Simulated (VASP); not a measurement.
Write the native input for VASP 6.6.1 that does the following.

| Quantity | Value |
| --- | --- |
| Task | relaxation of cell and atoms |
| Functional | PBE |
| Potentials or basis | VASP PAW PBE potentials, release 64 (Cr_pv, W_sv) |
| Cutoff | 600 eV |
| k mesh | 6 × 6 × 6 |
| Occupations | gaussian, width 0.1 eV |
| Spin | no spin polarisation |
| Dipole correction | no |
| Further INCAR settings | ALGO = Normal; EDIFF = 1e-06; IBRION = 2; EDIFFG = -0.04; NSW = 90; ISIF = 3 |

The structure of Cr2W lies in POSCAR:

```
Cr2W
1.0
    3.4076432580      0.0000000000      0.0000000000
   -1.7038216290      2.9511056284      0.0000000000
    0.0000000000      0.0000000000      3.6793490327
Cr W
2 1
Direct
    0.3333333333      0.6666666667      0.5000000000
    0.6666666667      0.3333333333      0.5000000000
    0.0000000000      0.0000000000      0.0000000000
```

One way to write it, as run:

INCAR

```
SYSTEM = Cr2W
ALGO = Normal ; EDIFF = 1E-6
EDIFFG = -0.04 ; ENCUT = 600
GGA = PE ; IBRION = 2
ISIF = 3 ; ISMEAR = 0
LASPH = .True. ; LCHARG = .False.
LREAL = .False. ; LWAVE = .False.
NELM = 60 ; NSW = 90
PREC = Accurate ; SIGMA = 0.1
```

KPOINTS

```
k-points
0
Gamma
  6 6 6
  0 0 0
```

Potentials or basis: VASP PAW PBE potentials, release 64 (Cr_pv, W_sv).

Command:

```console
$ cat potpaw_PBE.64/Cr_pv/POTCAR potpaw_PBE.64/W_sv/POTCAR > POTCAR
$ mpirun -np 1 vasp_std > vasp.out
```

Results of the run:

```yaml
Relaxed_volume: 13.57 Å³/atom
Relaxed_cell: a = 4.389 Å, b = 4.389 Å, c = 2.440 Å, α = 90.00°, β = 90.00°, γ = 120.00°
Space_group_after_relaxing_to_0.1_Å: P6/mmm (No. 191)
Pressure_after_relaxing: 0.0 GPa
Band_gap_on_the_k_mesh: zero (bands 19 and 20 overlap by 0.72 eV)
```

Caveat: a cell axis changed by over 15 % at a fixed basis, so the end point is rough; spin-orbit coupling is left out, which moves the levels of the heavy elements; the run has no spin polarisation.

It took 7.3 min on 1 thread of Oxide Virtual Turin-like Processor (shared host), peak memory 0.16 GiB.
